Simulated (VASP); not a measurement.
Wanted: the native input for a VASP 6.6.1 run.

| Quantity | Value |
| --- | --- |
| Task | single point |
| Functional | PBE |
| Potentials or basis | VASP PAW PBE potentials, release 64 (Sn_d, Se) |
| Cutoff | 520 eV |
| k mesh | 12 × 12 × 1 |
| Occupations | fermi-dirac, width 0.02 eV |
| Spin | no spin polarisation |
| Dipole correction | yes |
| Further INCAR settings | ALGO = Normal; EDIFF = 1e-06; NBANDS = 20 |

The structure of SnSe2 lies in POSCAR:

```
SnSe2
1.0
    3.9886010530      0.0000000000      0.0000000000
   -1.9943005265      3.4542298374      0.0000000000
    0.0000000000      0.0000000000     30.0650267632
Sn Se
1 2
Direct
    0.0000000000      0.0000000000      0.2993511388
    0.3333333333      0.6666666667      0.3499932602
    0.6666666667      0.3333333333      0.2487090174
```

This cell differs from its parent crystal: strain +4.0%.

These files were run (other wordings do the same):

INCAR

```
SYSTEM = SnSe2
PREC = Accurate ; ENCUT = 520
EDIFF = 1E-6 ; ISMEAR = -1
SIGMA = 0.02 ; LREAL = .False.
LASPH = .True. ; NELM = 100
ALGO = Normal ; ISIF = 2
LWAVE = .False. ; LCHARG = .False.
LDIPOL = .True. ; IDIPOL = 3
DIPOL = 0.5 0.5 0.299 ; GGA = PE
NBANDS = 20
```

KPOINTS

```
Automatic mesh
0
Gamma
  12 12 1
  0 0 0
```

Potentials or basis: VASP PAW PBE potentials, release 64 (Sn_d, Se).

Command:

```sh
$ cat potpaw_PBE.64/Sn_d/POTCAR potpaw_PBE.64/Se/POTCAR > POTCAR
$ mpirun -np 1 vasp_std > vasp.out
```

Results of the run:

```yaml
Largest_force: 0.280 eV/Å
Band_gap_on_the_k_mesh: 0.97 eV (least direct gap 1.16 eV)
```

Caveat: the cell differs from its parent crystal (strain +4.0%); spin-orbit coupling is left out, which moves the levels of the heavy elements.

Run time: 120 s on 1 thread of AMD EPYC 9R45 (Zen 5), with other jobs on the host, peak memory 0.53 GiB.
